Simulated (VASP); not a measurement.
Wanted: the native input for a VASP 6.6.1 run.

| Item | Value |
| --- | --- |
| Task | relaxation of cell and atoms |
| Functional | LDA |
| Potentials or basis | VASP PAW LDA potentials, release 64 (V_sv, Ru_pv) |
| Cutoff | 500 eV |
| k mesh | 6 × 6 × 6 |
| Occupations | gaussian, width 0.1 eV |
| Spin | no spin polarisation |
| Dipole correction | no |
| Further INCAR settings | ALGO = Normal; EDIFF = 1e-07; IBRION = 2; EDIFFG = -0.05; NSW = 100; ISIF = 3 |

The structure of VRu lies in POSCAR:

```
VRu
1.0
    3.0000000000      0.0000000000      0.0000000000
    0.0000000000      3.0000000000      0.0000000000
    0.0000000000      0.0000000000      3.0000000000
V Ru
1 1
Direct
    0.5000000000      0.5000000000      0.5000000000
    0.0000000000      0.0000000000      0.0000000000
```

The input as run:

INCAR

```
SYSTEM = VRu
PREC = Accurate
ENCUT = 500
EDIFF = 1E-7
ISMEAR = 0
SIGMA = 0.1
LREAL = .FALSE.
LASPH = .TRUE.
NELM = 120
ALGO = Normal
ISIF = 3
LWAVE = .FALSE.
LCHARG = .FALSE.
IBRION = 2
NSW = 100
EDIFFG = -0.05
GGA_COMPAT = .FALSE.
NELMIN = 4
```

KPOINTS

```
Automatic mesh
0
G
  6 6 6
  0 0 0
```

Potentials or basis: VASP PAW LDA potentials, release 64 (V_sv, Ru_pv).

The run is started by

```bash
$ cat potpaw_LDA.64/V_sv/POTCAR potpaw_LDA.64/Ru_pv/POTCAR > POTCAR
$ mpirun -np 1 vasp_std > vasp.out
```

Results of the run:

```json
{
  "Relaxed volume": "12.87 Å³/atom",
  "Relaxed cell": "a = 2.952 Å, b = 2.952 Å, c = 2.952 Å, α = 90.00°, β = 90.00°, γ = 90.00°",
  "Space group after relaxing (to 0.1 Å)": "Pm-3m (No. 221)",
  "Energy gained by relaxing": "28.4 meV/atom",
  "Ionic steps": "3",
  "Pressure after relaxing": "-0.6 GPa",
  "Band gap on the k mesh": "zero (an odd number of electrons rules out a gap without spin polarisation)"
}
```

Wall time 26 s on 1 thread of Intel Xeon 8481C (shared host), peak memory 0.13 GiB.
